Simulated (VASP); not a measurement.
Input of a VASP 6.6.1 run:

Contents of INCAR:

```
SYSTEM = Os
PREC = Accurate
ENCUT = 600
EDIFF = 1E-7
ISMEAR = 1
SIGMA = 0.05
LREAL = .False.
LASPH = .True.
NELM = 120
ALGO = Normal
ISIF = 3
LWAVE = .False.
LCHARG = .False.
IBRION = 2
NSW = 80
EDIFFG = -0.02
GGA_COMPAT = .False.
NELMIN = 4
```

Contents of KPOINTS:

```
Automatic mesh
0
Gamma
  5 5 5
  0 0 0
```

Contents of POSCAR:

```
Os
1.0
    3.8200000000      0.0000000000      0.0000000000
    0.0000000000      3.8200000000      0.0000000000
    0.0000000000      0.0000000000      3.8200000000
Os
4
Direct
    0.0000000000      0.0000000000      0.0000000000
    0.0000000000      0.5000000000      0.5000000000
    0.5000000000      0.0000000000      0.5000000000
    0.5000000000      0.5000000000      0.0000000000
```

Potentials or basis: VASP PAW LDA potentials, release 64 (Os).

Run with:

```bash
$ cat potpaw_LDA.64/Os/POTCAR > POTCAR
$ mpirun -np 1 vasp_std > vasp.out
```

What does it give for the relaxed cell?

a = 3.808 Å, b = 3.808 Å, c = 3.808 Å, α = 90.00°, β = 90.00°, γ = 90.00°.

Predict the space group after relaxing (to 0.1 Å).

Fm-3m (No. 225).

What does it give for the relaxed volume?

13.81 Å³/atom.

Final structure:
```
Os
1.0
     3.80822    0.00000    0.00000
     0.00000    3.80822    0.00000
     0.00000    0.00000    3.80822
Os
4
Cartesian
  0.0000 0.0000 0.0000
  0.0000 1.9041 1.9041
  1.9041 0.0000 1.9041
  1.9041 1.9041 0.0000
```

Timing: the LDA cell relaxation behind this (4 atoms in its input) took 26 s of wall time on one MPI rank of Intel Xeon (Emerald Rapids). The host was shared with other jobs.
